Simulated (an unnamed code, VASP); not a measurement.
# MgO in VASP and in the unnamed code

INCAR

```
  PREC = Accurate
  ENCUT = 520
  EDIFF = 1E-7
  ISMEAR = 0
  SIGMA = 0.05
  LREAL = False
  LASPH = True
  NELM = 80
  ALGO = Normal
  ISIF = 2
  LWAVE = False
  LCHARG = False
  GGA = PE
  NBANDS = 16
```

Contents of KPOINTS:

```
regular mesh
0
Gamma
  9 9 6
```

Contents of POSCAR:

```
MgO
1.0
    3.3706506669      0.0000000000      0.0000000000
   -1.6853253335      2.9190691049      0.0000000000
    0.0000000000      0.0000000000      5.2070772651
Mg O
2 2
Direct
    0.3392943318      0.6785886635      0.0063188067
    0.6726276651      0.3452553302      0.5063188067
    0.3242776382      0.6485552763      0.3982811933
    0.6576109715      0.3152219430      0.8982811933
```

Input for the unnamed code:

```yaml
crystal:
  lattice:
    - [3.3706506669, 0.0, 0.0]
    - [-1.6853253335, 2.9190691049, 0.0]
    - [0.0, 0.0, 5.2070772651]
  atoms:
    - { symbol: Mg, position: [0.3392943318, 0.6785886635, 0.0063188067] }
    - { symbol: Mg, position: [0.6726276651, 0.3452553302, 0.5063188067] }
    - { symbol: O, position: [0.3242776382, 0.6485552763, 0.3982811933] }
    - { symbol: O, position: [0.6576109715, 0.315221943, 0.8982811933] }
basis:
  ecutwfc: 520.0
kpoints:
  mp_grid: { grid: [9, 9, 6] }
hamiltonian:
  xc: pbe
  pseudopotentials: { kind: paw, paw: { folder: soft_1 } }
scf:
  occupations: { method: gaussian, width: 0.05 }
output:
  forces: true
  stress: true
  eigenvalues: true
```

Change from the starting cell: mode 11 frozen in at -0.052 Å, equal normal strain along x, y and z +0.0167.

Alike in both runs: task single point; functional PBE; k mesh 9 × 9 × 6; occupations gaussian, width 0.05 eV; no spin polarisation.

```csv
,VASP,unnamed code
version,VASP 6.6.1,unnamed code
potentials or method,"VASP PAW PBE potentials, release 64 (Mg, O)","scalar-relativistic, plane waves, PAW"
plane-wave cutoff (eV),520,520
valence electrons in the cell,16,32
```

VASP gave:

```
gap on the k mesh at the Fermi level (eV)                     : 3.11
least direct gap on the mesh (eV)                             : 3.11
pressure (GPa)                                                : -5.1
traceless stress, the component that is largest in VASP (GPa) : -1.50
rms of the force components (eV/Å)                            : 0.398
```

Which values does the unnamed code return?

gap on the k mesh at the Fermi level (eV): 3.13; least direct gap on the mesh (eV): 3.13; pressure (GPa): -4.7; traceless stress, the component that is largest in VASP (GPa): -1.49; rms of the force components (eV/Å): 0.394.

Atom by atom the forces differ by 0.004 eV/Å (rms over components). VASP's potentials hold 16 valence electrons a cell and the unnamed code's 32, so a difference there can come from the potentials and not from the codes.

Cost of the runs:

|  | VASP | unnamed code |
| --- | --- | --- |
| wall time | not given | 30 s |
| run on | 1 core | 1 thread |
| processor | Intel Xeon Platinum 8259CL (Skylake/Cascade Lake) | Arm Neoverse N1 |
| launch command | `mpirun -np 1 vasp_std > vasp.out` | `dft run input.yaml --threads 1 --pin off --max-ram 2048MiB --backend cpu --events-out ev --progress --plain --runs-dir out` |

Each time is that of a single run on a host shared with other jobs, which can slow it. A run may also have computed things that aren't shown. The unnamed code was a development build.
